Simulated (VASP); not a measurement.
A run of VASP 6.6.1:

The input INCAR:

```
SYSTEM = Rb2ZrH4
ALGO = Normal
EDIFF = 1E-6
ENCUT = 500
GGA = PE
GGA_COMPAT = .FALSE.
ISIF = 2
ISMEAR = 0
LASPH = .TRUE.
LCHARG = .FALSE.
LREAL = .FALSE.
LWAVE = .FALSE.
NBANDS = 26
NELM = 120
PREC = Accurate
SIGMA = 0.15
```

KPOINTS

```
k-points
0
G
  5 5 5
  0 0 0
```

Contents of POSCAR:

```
Rb2ZrH4
1.0
   -1.6695201328      1.6695201328     11.0461774393
    1.6695201328     -1.6695201328     11.0461774393
    1.6695201328      1.6695201328    -11.0461774393
Rb Zr H
2 1 4
Direct
    0.9090283367      0.9090283367      0.0000000000
    0.0909716633      0.0909716633      0.0000000000
    0.2500000000      0.7500000000      0.5000000000
    0.4993855536      0.9993855536      0.5000000000
    0.0006144464      0.5006144464      0.5000000000
    0.6899623418      0.6899623418      0.0000000000
    0.3100376582      0.3100376582      0.0000000000
```

Potentials or basis: VASP PAW PBE potentials, release 64 (Rb_sv, Zr_sv, H).

Command:

```sh
$ cat potpaw_PBE.64/Rb_sv/POTCAR potpaw_PBE.64/Zr_sv/POTCAR potpaw_PBE.64/H/POTCAR > POTCAR
$ mpirun -np 1 vasp_std > vasp.out
```

Hardware: 1 thread of Intel(R) Xeon(R) Processor (Emerald Rapids) (shared host).

**Question.** Estimate the wall time of this run.

**Answer.** Run time: 9.8 min on 1 thread of Intel(R) Xeon(R) Processor (Emerald Rapids), on a shared host, peak memory 1.1 GiB. Counts: scf iterations 14, k points 18.
